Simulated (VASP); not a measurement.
# Fe (P6_3/mmc) in VASP: notebook

Runs on Fe. Level: LDA. Tasks: single point.

Everything below comes from runs of VASP 6.6.1. Logs are shortened: lines on timing, memory, paths and dates and some standing lists are left out, and cuts for length are marked.

## (1) The cell of the first run

Symmetry: P6_3/mmc, No. 194, hexagonal system. Conventional cell: a = 2.434 Å, b = 2.434 Å, c = 3.842 Å, α = 90.00°, β = 90.00°, γ = 120.00°. Fe (site symmetry -6m2) has 12 Fe at 2.38 to 2.43 Å within 3.1 Å.

## (2) Single point, LDA

The input, INCAR:

```
SYSTEM = Fe
PREC     = Accurate       ! precision mode
ENCUT    = 520            ! plane-wave cutoff, eV
EDIFF    = 1E-6           ! SCF threshold, eV
ISMEAR   = 0              ! smearing method
SIGMA    = 0.05           ! smearing width, eV
LREAL    = .False.        ! projectors in reciprocal space
LASPH    = .True.         ! aspherical terms in the spheres
NELM     = 80             ! most SCF steps
ALGO     = Fast           ! electronic algorithm
ISIF     = 2              ! what is computed and relaxed
LWAVE    = .False.        ! write WAVECAR
LCHARG   = .False.        ! write CHGCAR
GGA      = CA             ! functional
NBANDS   = 15             ! bands
```

The input, KPOINTS:

```
Automatic mesh
0
Gamma
  15 15 10
  0 0 0
```

The input, POSCAR:

```
Fe
1.0
    2.4341575853      0.0000000000      0.0000000000
   -1.2170787927      2.1080423057      0.0000000000
    0.0000000000      0.0000000000      3.8419344700
Fe
2
Direct
    0.3333333300      0.6666666700      0.2500000000
    0.6666666700      0.3333333300      0.7500000000
```

Potentials or basis: VASP PAW LDA potentials, release 64 (Fe).

Run with:

```sh
$ cat potpaw_LDA.64/Fe/POTCAR > POTCAR
$ mpirun -np 1 vasp_std > vasp.out
```

OUTCAR:

```text
SYSTEM = Fe
   PREC = Accurate
   ENCUT = 520
   EDIFF = 1E-6
   ISMEAR = 0
   LREAL = .False.
   LASPH = .True.
   NELM = 80
   ISIF = 2
   GGA = CA

 ion  position               nearest neighbor table
   1  0.333  0.667  0.250-   2 2.38   2 2.38   2 2.38   2 2.38   2 2.38   2 2.38
   2  0.667  0.333  0.750-   1 2.38   1 2.38   1 2.38   1 2.38   1 2.38   1 2.38

  LATTYP: Found a hexagonal cell.
 ALAT       =     2.4341575853
 C/A-ratio  =     1.5783425417

  Lattice vectors:

 A1 = (   2.4341575853,   0.0000000000,   0.0000000000)
 A2 = (  -1.2170787927,   2.1080423057,   0.0000000000)
 A3 = (   0.0000000000,   0.0000000000,   3.8419344700)

Analysis of symmetry for initial positions (statically):
=====================================================================
 Subroutine PRICEL returns:
 Original cell was already a primitive cell.

 Routine SETGRP: Setting up the symmetry group for a
 hexagonal supercell.

 Subroutine GETGRP returns: Found 24 space group operations
 (whereof 12 operations were pure point group operations)
 out of a pool of 24 trial point group operations.

The static configuration has the point symmetry D_3d.
 The point group associated with its full space group is D_6h.

Analysis of symmetry for dynamics (positions and initial velocities):
=====================================================================
 Subroutine PRICEL returns:
 Original cell was already a primitive cell.

 Routine SETGRP: Setting up the symmetry group for a
 hexagonal supercell.

 Subroutine GETGRP returns: Found 24 space group operations
 (whereof 12 operations were pure point group operations)
 out of a pool of 24 trial point group operations.

The dynamic configuration has the point symmetry D_3d.
 The point group associated with its full space group is D_6h.

 Subroutine INISYM returns: Found 24 space group operations
 (whereof 12 operations are pure point group operations),
 and found     1 'primitive' translations

----------------------------------------------------------------------------------------

                                     Primitive cell

  volume of cell :      19.7141

  direct lattice vectors                    reciprocal lattice vectors
     2.434157585  0.000000000  0.000000000     0.410819746  0.237186891  0.000000000
    -1.217078793  2.108042306  0.000000000     0.000000000  0.474373781  0.000000000
     0.000000000  0.000000000  3.841934470     0.000000000  0.000000000  0.260285543

  length of vectors
     2.434157585  2.434157585  3.841934470     0.474373781  0.474373781  0.260285543

  position of ions in fractional coordinates (direct lattice)
     0.333333330  0.666666670  0.250000000
     0.666666670  0.333333330  0.750000000

  ion indices of the primitive-cell ions
   primitive index   ion index
                 1           1
                 2           2

----------------------------------------------------------------------------------------

 KPOINTS: Automatic mesh

Automatic generation of k-mesh.
 Grid dimensions read from file:
 generate k-points for:   15   15   10

 Generating k-lattice:

  Cartesian coordinates                     Fractional coordinates (reciprocal lattice)
     0.027387983  0.015812459  0.000000000     0.066666667 -0.000000000  0.000000000
     0.000000000  0.031624919  0.000000000     0.000000000  0.066666667  0.000000000
     0.000000000  0.000000000  0.026028554     0.000000000  0.000000000  0.100000000

  Length of vectors
     0.031624919  0.031624919  0.026028554

  Shift w.r.t. Gamma in fractional coordinates (k-lattice)
     0.000000000  0.000000000  0.000000000

 Subroutine IBZKPT returns following result:
 ===========================================

 Found    162 irreducible k-points:

 Following reciprocal coordinates:
            Coordinates               Weight
  0.000000  0.000000  0.000000      1.000000
  0.066667  0.000000  0.000000      6.000000
  0.133333  0.000000  0.000000      6.000000
  0.200000  0.000000  0.000000      6.000000
  0.266667  0.000000  0.000000      6.000000
  0.333333  0.000000  0.000000      6.000000
[... 16 lines left out ...]
  0.333333  0.200000  0.000000     12.000000
  0.400000  0.200000  0.000000      6.000000
 [... further k-points ...]
   k-points           NKPTS =    162   k-points in BZ     NKDIM =    162   number of bands    NBANDS=     15
   number of dos      NEDOS =    301   number of ions     NIONS =      2
   total plane-waves  NPLWV =   9720
   dimension x,y,z NGX =    18 NGY =   18 NGZ =   30
   dimension x,y,z NGXF=    36 NGYF=   36 NGZF=   60
   ions per type =               2
   NGX,Y,Z   is equivalent  to a cutoff of  12.29, 12.29, 12.98 a.u.
   NGXF,Y,Z  is equivalent  to a cutoff of  24.59, 24.59, 25.96 a.u.
 SYSTEM =  Fe
   PREC   = accura    normal or accurate (medium, high low for compatibility)
   ISTART =      0    job   : 0-new  1-cont  2-samecut
   ICHARG =      2    charge: 1-file 2-atom 10-const
   ISPIN  =      1    spin polarized calculation?
   LNONCOLLINEAR =      F non collinear calculations
   LSORBIT =      F    spin-orbit coupling
   LASPH  =      T    aspherical Exc in radial PAW
   ENCUT  =  520.0 eV  38.22 Ry    6.18 a.u.   4.53  4.53  7.14*2*pi/ulx,y,z
   NELM   =     80;   NELMIN=  2; NELMDL= -5     # of ELM steps
   EDIFF  = 0.1E-05   stopping-criterion for ELM
   LREAL  =      F    real-space projection
   EDIFFG = 0.1E-04   stopping-criterion for IOM
   NSW    =      0    number of steps for IOM
   IBRION =     -1    ionic relax: 0-MD 1-quasi-New 2-CG
   NFREE  =      0    steps in history (QN), initial steepest desc. (CG)
   ISIF   =      2    stress and relaxation
   ISYM   =      2    0-nonsym 1-usesym 2-fastsym
   POTIM  = 0.5000    time-step for ionic-motion
   TEBEG  =    0.0;   TEEND  =   0.0 temperature during run
   PSTRESS=    0.0 pullay stress
   NELECT =      16.0000    total number of electrons
   NUPDOWN=      -1.0000    fix difference up-down
   EMIN   =  10.00;   EMAX   =-10.00  energy-range for DOS
   EFERMI =   0.00;   METHOD = LEGACY
   ISMEAR =     0;   SIGMA  =   0.05  broadening in eV -4-tet -1-fermi 0-gaus
   EFERMI_NEDOS =   21; number of points for ismear=-14 and -15
   IALGO  =     68    algorithm
   IMIX   =      4    mixing-type and parameters
     AMIX     =   0.40;   BMIX     =  1.00
     AMIX_MAG =   1.60;   BMIX_MAG =  1.00
  volume/ion in A,a.u.               =       9.86        66.52
  Fermi-wavevector in a.u.,A,eV,Ry     =   1.527058  2.885721 31.727505  2.331906
  Thomas-Fermi vector in A             =   2.635006
   LORBIT       =      0    0 simple, 1 ext, 2 COOP (PROOUT), +10 PAW based schemes
   GGA     = CA    functional components
   LHFCALC =     F    Hartree Fock is set to
   AEXX    =    0.0000 exact exchange contribution
   IVDW    =     0    specifies the selected vdW correction
   LEPSILON=     F    determine dielectric tensor
   LRPA    =     F    only Hartree local field effects (RPA)
 non-spin polarized calculation
 RMM-DIIS sequential band-by-band and
 Gauss-broadening in eV      SIGMA  =   0.05
  energy-cutoff  :      520.00
  volume of cell :       19.71
 maximum number of plane-waves:       548
 NGX is ok and might be reduce to    18
   NGX =  9   NGY =  9   NGZ = 15

 number of electron      16.0000009 magnetization

 Free energy of the ion-electron system (eV)
  ---------------------------------------------------
  ext. energy  EPLUGINS =         0.00000000
  ---------------------------------------------------
  free energy    TOTEN  =       -18.80186993 eV

  energy without entropy =      -18.79810318  energy(sigma->0) =      -18.79998655

 E-fermi :   7.1494     XC(G=0): -14.2670

 val. band max:        7.1415193063   @ k =   0.2000   0.0000   0.3000
 cond. band min:       7.1511019972   @ k =   0.3333   0.0667   0.3000
 fundamental gap:      0.0095826910
 Fermi energy:         7.1494180697

 k-point     1 :       0.0000    0.0000    0.0000
  band No.  band energies     occupation
      1      -1.9047      2.00000
      2       2.0071      2.00000
      3       5.4023      2.00000
      4       5.4023      2.00000
      5       5.5469      2.00000
      6       5.8976      2.00000
      7       5.8976      2.00000
      8       6.2512      2.00000
      9       6.2512      2.00000
     10       7.7926      0.00000
     11       7.9056      0.00000
     12       7.9056      0.00000
     13      16.3064      0.00000
     14      29.3953      0.00000
     15      33.1295      0.00000

 k-point     2 :       0.0667    0.0000    0.0000
  band No.  band energies     occupation
      1      -1.7351      2.00000
      2       2.1184      2.00000
      3       5.1746      2.00000
      4       5.5002      2.00000
      5       5.7351      2.00000
      6       5.8509      2.00000
      7       5.9832      2.00000
      8       6.1237      2.00000
      9       6.1834      2.00000
     10       6.7776      2.00000
     11       7.9388      0.00000
     12       9.1421      0.00000
     13      16.3135      0.00000
     14      28.7422      0.00000
     15      31.3209      0.00000

 k-point     3 :       0.1333    0.0000    0.0000
  band No.  band energies     occupation
      1      -1.2399      2.00000
      2       2.4168      2.00000
      3       4.8386      2.00000
      4       5.4582      2.00000
      5       5.6932      2.00000
      6       5.7838      2.00000
      7       6.0064      2.00000
      8       6.0331      2.00000
      9       6.2298      2.00000
     10       6.3073      2.00000
     11       8.0184      0.00000
     12      10.5657      0.00000
     13      16.3418      0.00000
     14      26.4757      0.00000
     15      30.0676      0.00000
[... 343 lines left out ...]
 k-point    23 :       0.3333    0.2000    0.0000
  band No.  band energies     occupation
      1       2.9548      2.00000
      2       3.0145      2.00000
      3       3.1152      2.00000
      4       4.0830      2.00000
      5       4.9184      2.00000
      6       5.4355      2.00000
      7       6.1070      2.00000
      8       7.5327      0.00000
      9       8.1022      0.00000
     10       8.1189      0.00000
     11      10.3958      0.00000
     12      14.3330      0.00000
     13      17.9572      0.00000
     14      19.1314      0.00000
     15      20.0207      0.00000

 k-point    24 :       0.4000    0.2000    0.0000
  band No.  band energies     occupation
      1       2.8951      2.00000
      2       3.0397      2.00000
      3       3.1143      2.00000
      4       4.2548      2.00000
      5       4.9407      2.00000
      6       5.3375      2.00000
      7       6.1879      2.00000
      8       7.7841      0.00000
      9       8.0393      0.00000
     10       8.1167      0.00000
     11      11.3301      0.00000
     12      13.0272      0.00000
     13      17.8588      0.00000
     14      20.2181      0.00000
     15      20.4312      0.00000

 [... further k-points ...]
[... 5 lines left out ...]
  --------------------------------------------------------------------------------------
  -------------------------------------------------------------------------------------
  Total       -1.3695807     -1.3695807     -1.2436029      0.0000000      0.0000000      0.0000000
  in kB     -111.3064262   -111.3064262   -101.0681569      0.0000000      0.0000000      0.0000000
  external PRESSURE =    -107.8936697 kB  Pullay stress =       0.0000000 kB

 VOLUME and BASIS-vectors are now :
 -----------------------------------------------------------------------------
  energy-cutoff  :      520.00
  volume of cell :       19.71
      direct lattice vectors                 reciprocal lattice vectors
     2.434157585  0.000000000  0.000000000     0.410819746  0.237186891  0.000000000
    -1.217078793  2.108042306  0.000000000     0.000000000  0.474373781  0.000000000
     0.000000000  0.000000000  3.841934470     0.000000000  0.000000000  0.260285543

 POSITION                                       TOTAL-FORCE (eV/Angst)
 -----------------------------------------------------------------------------------
     -0.00000      1.40536      0.96048        -0.000000      0.000000      0.000000
      1.21708      0.70268      2.88145         0.000000      0.000000      0.000000
 -----------------------------------------------------------------------------------
    total drift:                                0.000000     -0.000000     -0.000000

  FREE ENERGIE OF THE ION-ELECTRON SYSTEM (eV)
  ---------------------------------------------------
  free  energy   TOTEN  =       -18.8018699292 eV

  energy  without entropy=      -18.7981031769  energy(sigma->0) =      -18.79998655
```

Run time: 20 s. Hardware: 1 thread of Intel Xeon 6975P-C (Granite Rapids), shared host; peak memory 0.15 GiB.

What came out:

- Free energy: -18.8019 eV
- Pressure: -10.8 GPa
- Band gap on the k mesh: zero (band 8 reaches 8.04 eV, above the bottom of band 9 at 6.17 eV)

Caveat: the run has no spin polarisation. Spin polarisation is off, so any magnetic state and its effect on volume and gap are missing.

## (3) Single point, LDA

This run uses another cell than the first one, of 10.45 Å³/atom, 1.060 times its volume.

The input, INCAR:

```
SYSTEM = Fe
PREC = Accurate ; ENCUT = 520
EDIFF = 1E-6 ; ISMEAR = 0
SIGMA = 0.05 ; LREAL = .False.
LASPH = .True. ; NELM = 80
ALGO = Normal ; ISIF = 2
LWAVE = .False. ; LCHARG = .False.
NBANDS = 15
```

KPOINTS is that of step 2.

The input, POSCAR:

```
Fe
1.0
    2.4818982858      0.0000000000      0.0000000000
   -1.2409491429      2.1493869651      0.0000000000
    0.0000000000      0.0000000000      3.9172856485
Fe
2
Direct
    0.3333333300      0.6666666700      0.2500000000
    0.6666666700      0.3333333300      0.7500000000
```

Potentials or basis: VASP PAW LDA potentials, release 64 (Fe).

Run with:

```sh
$ cat potpaw_LDA.64/Fe/POTCAR > POTCAR
$ mpirun -np 1 vasp_std > vasp.out
```

Wall time 17 s (1 thread of Intel Xeon 6975P-C (Granite Rapids), shared host); peak memory 0.15 GiB.

Results (log left out):

```yaml
Free_energy: -18.6636 eV
Pressure: -25.8 GPa
Band_gap_on_the_k_mesh: zero (band 8 reaches 7.28 eV, above the bottom of band 9 at 5.57 eV)
```

Stress tensor (GPa, compression positive):
```
-25.89   0.00   0.00
  0.00 -25.89   0.00
  0.00   0.00 -25.74
```

Levels at points of the mesh, in eV from the Fermi level:
| k point | band 5 | band 6 | band 7 | band 8 | band 9 | band 10 | band 11 | band 12 |
| --- | --- | --- | --- | --- | --- | --- | --- | --- |
| (0.00, 0.00, 0.00) | -1.47 | -1.15 | -1.15 | -0.83 | -0.83 | 0.62 | 0.69 | 0.69 |
| (0.00, 0.00, 0.50) | -1.72 | -1.72 | -1.72 | -1.72 | 0.31 | 0.31 | 0.31 | 0.31 |

Caveat: the run has no spin polarisation.
